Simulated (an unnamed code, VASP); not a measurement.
One calculation of TiH2, two programs

INCAR

```
SYSTEM = TiH2
ALGO = Normal ; EDIFF = 1E-7
EDIFFG = -0.04 ; ENCUT = 910
GGA = PE ; GGA_COMPAT = .FALSE.
IBRION = 2 ; ISIF = 3
ISMEAR = 0 ; LASPH = .TRUE.
LCHARG = .FALSE. ; LREAL = .FALSE.
LWAVE = .FALSE. ; NELM = 120
NELMIN = 4 ; NSW = 90
PREC = Accurate ; SIGMA = 0.1
```

File KPOINTS:

```
k-points
0
G
  6 6 6
  0 0 0
```

The input POSCAR:

```
TiH2
1.0
    0.0000000000      2.9171369442      2.9171369442
    2.9171369442      0.0000000000      2.9171369442
    2.9171369442      2.9171369442      0.0000000000
Ti H
2 4
Direct
    0.5000000000      0.5000000000      0.5000000000
    0.7500000000      0.7500000000      0.7500000000
    0.6250000000      0.6250000000      0.6250000000
    0.1250000000      0.6250000000      0.6250000000
    0.6250000000      0.6250000000      0.1250000000
    0.6250000000      0.1250000000      0.6250000000
```

Input for the unnamed code:

```yaml
crystal:
  lattice:
    - [0.0, 2.9171369442, 2.9171369442]
    - [2.9171369442, 0.0, 2.9171369442]
    - [2.9171369442, 2.9171369442, 0.0]
  atoms:
    - { symbol: Ti, position: [0.5, 0.5, 0.5] }
    - { symbol: Ti, position: [0.75, 0.75, 0.75] }
    - { symbol: H, position: [0.625, 0.625, 0.625] }
    - { symbol: H, position: [0.125, 0.625, 0.625] }
    - { symbol: H, position: [0.625, 0.625, 0.125] }
    - { symbol: H, position: [0.625, 0.125, 0.625] }
basis:
  ecutwfc: 420
kpoints:
  mp_grid: { grid: [6, 6, 6] }
hamiltonian:
  xc: pbe
scf:
  occupations: { method: gaussian, width: 0.1 }
  lower_state_search: "off"
output:
  forces: true
  stress: true
  eigenvalues: true
relax:
  adjacent_minimum: "off"
  f_tol: 0.04
  max_steps: 70
  cell: { stress_tol: 0.4 }
```

Alike in both runs: task relaxation of cell and atoms; functional PBE; k mesh 6 × 6 × 6; occupations gaussian, width 0.1 eV; no spin polarisation.

```csv
,VASP,unnamed code
version,VASP 6.6.1,unnamed code
potentials or method,"VASP PAW PBE potentials, release 64 (Ti_sv, H_h), cutoff 910 eV","scalar-relativistic, plane waves, PAW"
valence electrons in the cell,28,28
```

|  | VASP | unnamed code | unnamed code less VASP |
| --- | --- | --- | --- |
| gap on the k mesh at the Fermi level, each at its own relaxed structure (eV) | none | none | - |
| relaxed volume (Å³/atom) | 20.57 | 20.92 | +0.351 |
| relaxed cell length with the largest relative difference (Å) | 5.588 | 5.620 | +0.0316 |

A gap of «none» marks a metal or a gap that the smearing closes.

Noted on VASP's run: the volume moved by over 15 %.

Run times:

|  | unnamed code | VASP |
| --- | --- | --- |
| wall time | 26 s | not given |
| run on | 1 thread | 1 core |
| processor | Arm Neoverse V2 | AMD EPYC 7R43 (Zen 3) |
| launch command | `dft run input.yaml --threads 1 --pin off --max-ram 2560MiB --backend cpu --events-out ev --progress --plain --runs-dir out` | `mpirun -np 1 vasp_std > vasp.out` |

Each run was timed once on a host shared with other jobs, which can slow it. The unnamed code's time covers its whole relaxation, of 14 steps. The unnamed code was a development build. These times show the scale of the cost.
